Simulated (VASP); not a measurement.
**MgSe (e600): single point with PBEsol**

Crystal: MgSe (e600).

```
Mg Se
1.0
     0.00000    2.93885    2.99632
     2.93885    0.00000    2.99632
     2.93885    2.93885    0.00000
Mg Se
1 1
Cartesian
  0.0000 0.0000 0.0000
  1.4694 1.4694 1.4982
```

This cell differs from its parent crystal: strained cell.

```
Program             : VASP 6.6.1
Task                : single point
Functional          : PBEsol
Potentials or basis : VASP PAW PBE potentials, release 64 (Mg, Se)
Cutoff              : 600 eV
k mesh              : 6 × 6 × 6
Occupations         : gaussian, width 0.02 eV
Spin                : no spin polarisation
```

```json
{
  "Pressure": "0.5 GPa",
  "Band gap on the k mesh": "2.55 eV, direct"
}
```

Stress tensor (GPa, compression positive):
```
0.64 0.00 0.00
0.00 0.64 0.00
0.00 0.00 0.30
```

Levels at points of the mesh, in eV from the valence-band top:
```tsv
k point	band 1	band 2	band 3	band 4	band 5	band 6	band 7	band 8	band 9
(0.00, 0.00, 0.00)	-11.69	-0.06	0.00	0.00	2.55	7.07	7.08	7.08	10.09
(0.50, 0.00, 0.00)	-11.11	-3.32	-0.44	-0.34	4.15	6.78	6.95	8.05	11.51
(0.50, 0.50, 0.00)	-10.94	-3.09	-1.10	-1.10	3.28	4.91	10.58	11.31	11.31
(0.50, 0.00, 0.50)	-10.91	-3.00	-1.20	-1.19	3.24	4.77	10.78	11.05	11.43
```

It took 21 s on 1 thread of Intel(R) Xeon(R) Platinum 8488C (Sapphire Rapids), on a shared host, peak memory 0.2 GiB.

Caveat: the cell differs from its parent crystal (strained cell); the PAW data sets were made with another functional, which shifts forces and pressure a little.
